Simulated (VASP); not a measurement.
Write the native input for VASP 6.6.1 that does the following.

```yaml
Task: single point
Functional: PBE
Dispersion: D3(BJ)
Potentials_or_basis: VASP PAW PBE potentials, release 64 (Si, O, H)
Cutoff: 520 eV
k_mesh: 1 × 1 × 1
Occupations: gaussian, width 0.02 eV
Spin: no spin polarisation
Dipole_correction: no
Further_INCAR_settings: LREAL = Auto; ALGO = Normal; EDIFF = 1e-06; NBANDS = 235
```

The structure of Si23H4O48 (a cell with a defect) lies in POSCAR:

```
Si23H4O48
1.0
    9.8316000000      0.0000000000      0.0000000000
   -4.9158000000      8.5144150000      0.0000000000
    0.0000000000      0.0000000000     10.8182000000
Si O H
23 48 4
Direct
    0.2668430000      0.0009767400      0.1634700000
    0.0028516000      0.2703680000      0.3357050000
    0.2306050000      0.2354080000      0.0001007300
    0.2653480000      0.9977494000      0.6636500000
    0.9932126000      0.2663560000      0.8350300000
    0.2323110000      0.2285110000      0.5017520000
    0.2682820000      0.5027390000      0.1672110000
    0.9997803800      0.7676140000      0.3331480000
    0.2338640000      0.7330290000      0.9966533000
    0.9989205000      0.7666930000      0.8327140000
    0.2344290000      0.7356140000      0.4976220000
    0.7692410000      0.0042952000      0.1672390000
    0.4984520000      0.2670890000      0.3326380000
    0.7266420000      0.2320240000      0.0002954000
    0.7657180000      0.0012322000      0.6669000000
    0.4945750000      0.2657660000      0.8320270000
    0.7327730000      0.2338080000      0.4992370000
    0.7651740000      0.5008340000      0.1672980000
    0.5011880000      0.7703670000      0.3320530000
    0.7350830000      0.7369020000      0.0012113000
    0.7631940000      0.4995590000      0.6663380000
    0.5046480000      0.7692100000      0.8316280000
    0.7327490000      0.7354920000      0.4996880000
    0.0687650000      0.2066210000      0.4462400000
    0.2961240000      0.3658270000      0.1099080000
    0.1402060000      0.4347450000      0.2786630000
    0.2024600000      0.0698960000      0.0553950000
    0.3623780000      0.2944360000      0.3913610000
    0.4306990000      0.1384180000      0.2213530000
    0.0654320000      0.2098730000      0.9457150000
    0.3038820000      0.3517710000      0.6166480000
    0.1356700000      0.4290170000      0.7780800000
    0.1997120000      0.0574320000      0.5499300000
    0.3584550000      0.2958220000      0.8879650000
    0.4284840000      0.1364520000      0.7217280000
    0.0679010000      0.7063220000      0.4438320000
    0.2991160000      0.8684090000      0.1031500000
    0.1368330000      0.9300380000      0.2735220000
    0.2040780000      0.5698520000      0.0580140000
    0.3639780000      0.7993980000      0.3865800000
    0.4342950000      0.6406840000      0.2215190000
    0.0677460000      0.7049810000      0.9423610000
    0.2993620000      0.8643310000      0.6090240000
    0.1350350000      0.9300380000      0.7738950000
    0.2058530000      0.5699500000      0.5554350000
    0.3593880000      0.7870590000      0.8833780000
    0.4574520000      0.6484340000      0.7143040000
    0.5683340000      0.2046660000      0.4411890000
    0.7907210000      0.3628830000      0.1097040000
    0.6344730000      0.4331810000      0.2768560000
    0.7032200000      0.0691220000      0.0573170000
    0.8658290000      0.2991990000      0.3913950000
    0.9337440000      0.1415760000      0.2241200000
    0.5617480000      0.2046160000      0.9436860000
    0.7914020000      0.3622690000      0.6109670000
    0.6303510000      0.4323090000      0.7751710000
    0.7053660000      0.0690910000      0.5554790000
    0.8539980000      0.2927100000      0.8882170000
    0.9307640000      0.1366270000      0.7244910000
    0.5684650000      0.7078670000      0.4422990000
    0.7990200000      0.8685060000      0.1101390000
    0.6394420000      0.9356300000      0.2772850000
    0.7054800000      0.5714430000      0.0574340000
    0.8637870000      0.7971160000      0.3899890000
    0.9305870000      0.6356190000      0.2243800000
    0.5697540000      0.7090080000      0.9453830000
    0.7944690000      0.8645580000      0.6107280000
    0.6368080000      0.9393260000      0.7782680000
    0.7041320000      0.5699330000      0.5561050000
    0.8633810000      0.7966100000      0.8896810000
    0.9285160000      0.6335080000      0.7246220000
    0.4522990000      0.5477660000      0.7253400000
    0.2297450000      0.3561110000      0.6755540000
    0.3027980000      0.5849670000      0.5956360000
    0.1154546700      0.4819638500      0.7037292400
```

One way to write it, as run:

INCAR

```
SYSTEM = Si23H4O48
PREC = Accurate
ENCUT = 520
EDIFF = 1E-6
ISMEAR = 0
SIGMA = 0.02
LREAL = Auto
LASPH = .TRUE.
NELM = 100
ALGO = Normal
ISIF = 2
LWAVE = .FALSE.
LCHARG = .TRUE.
GGA = PE
IVDW = 12
LELF = .TRUE.
LVHAR = .TRUE.
NBANDS = 235
```

KPOINTS

```
Automatic mesh
0
G
  1 1 1
  0 0 0
```

Potentials or basis: VASP PAW PBE potentials, release 64 (Si, O, H).

Launch:

```bash
$ cat potpaw_PBE.64/Si/POTCAR potpaw_PBE.64/O/POTCAR potpaw_PBE.64/H/POTCAR > POTCAR
$ mpirun -np 1 vasp_gam > vasp.out
```

Results of the run:

```
Pressure                   : 0.5 GPa
Largest force              : 1.516 eV/Å
Band gap on the k mesh     : 5.72 eV
Dispersion energy per atom : -0.136 eV
```

Caveat: the k points lie up to 0.74 Å⁻¹ apart.

It took 13 min on 1 thread of AMD EPYC 7R43 64-Core Processor (Zen 3) (shared host), peak memory 0.9 GiB.
